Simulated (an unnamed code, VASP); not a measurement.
# One calculation of Ti2C, two programs

```xyz
6
Lattice="3.3161 0.0000 0.0000 0.0000 3.3161 0.0000 0.0000 0.0000 6.3369" Properties=species:S:1:pos:R:3 pbc="T T T"
Ti    0.0000    0.0000    0.0000
Ti    1.6580    1.6580    0.0000
Ti    0.0000    1.6580    2.3284
Ti    1.6580    0.0000    4.0085
C     0.0000    1.6580    4.6303
C     1.6580    0.0000    1.7065
```

Alike in both runs: functional PBE; k mesh 6 × 6 × 4; occupations gaussian, width 0.1 eV; no spin polarisation.

The unnamed code relaxed the structure, and its values are those at the end. VASP's run is a single point on that final structure, the one shown.

|  | VASP | unnamed code |
| --- | --- | --- |
| version | VASP 6.6.1 | unnamed code |
| potentials or method | VASP PAW PBE potentials, release 64 (Ti_sv, C), cutoff 600 eV | scalar-relativistic, plane waves, PAW |
| valence electrons in the cell | 56 | 56 |

|  | VASP | unnamed code | unnamed code less VASP |
| --- | --- | --- | --- |
| gap on the k mesh at the Fermi level (eV) | none | none | - |
| pressure (GPa) | 0.0 | 0.0 | -0.09 |

A gap of «none» marks a metal or a gap that the smearing closes.

Cost of the runs:

|  | unnamed code | VASP |
| --- | --- | --- |
| wall time | 31 s | not given |
| run on | 1 thread | 1 core |
| processor | Intel Xeon 6975P-C (Granite Rapids) | Intel Xeon Platinum 8488C (Sapphire Rapids) |
| launch command | `dft run input.yaml --threads 1 --pin off --max-ram 2560MiB --backend cpu --events-out ev --progress --plain --runs-dir out` | `mpirun -np 1 vasp_std > vasp.out` |

Each time is that of a single run on a host shared with other jobs, which can slow it. The unnamed code's time covers its whole relaxation, of 11 steps. The unnamed code was a development build. These times show the scale of the cost.
